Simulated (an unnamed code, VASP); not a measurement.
**TiAl: VASP beside the unnamed code**

```
Ti Al
1.0
     2.82843    0.00000    0.00000
     0.00000    2.82843    0.00000
     0.00000    0.00000    4.07000
Ti Al
1 1
Direct
  0.00000 0.00000 0.00000
  0.50000 0.50000 0.50000
```

Alike in both runs: task relaxation of cell and atoms; functional PBEsol; k mesh 20 × 20 × 14; occupations gaussian, width 0.1 eV; no spin polarisation.

|  | VASP | unnamed code |
| --- | --- | --- |
| version | VASP 6.6.1 | unnamed code |
| potentials or method | VASP PAW PBE potentials, release 64 (Ti_sv, Al) | scalar-relativistic, plane waves, PAW |
| plane-wave cutoff (eV) | 600 | 420 |
| valence electrons in the cell | 15 | 15 |

|  | VASP | unnamed code | unnamed code less VASP |
| --- | --- | --- | --- |
| gap on the k mesh at the Fermi level, each at its own relaxed structure (eV) | none | none | - |
| relaxed volume (Å³/atom) | 15.78 | 15.78 | -0.009 |
| relaxed length of the cell vector where the two differ most in proportion (Å) | 4.041 | 4.038 | -0.0028 |

VASP's potentials were made for PBE, not for PBEsol. A gap of «none» marks a metal or a gap that the smearing closes.

Run times:

|  | VASP | unnamed code |
| --- | --- | --- |
| wall time | not given | 30 s |
| run on | 1 core | 4 threads |
| processor | Intel Xeon 8259CL | Arm Neoverse N1 |
| launch command | `mpirun -np 1 vasp_std > vasp.out` | `dft run input.yaml --threads 4 --pin off --max-ram 8192MiB --backend cpu --events-out ev --progress --plain --runs-dir out` |

Each run was timed once on a shared host, so it is rough. The unnamed code's time covers its whole relaxation, of 6 steps. The unnamed code was a development build.
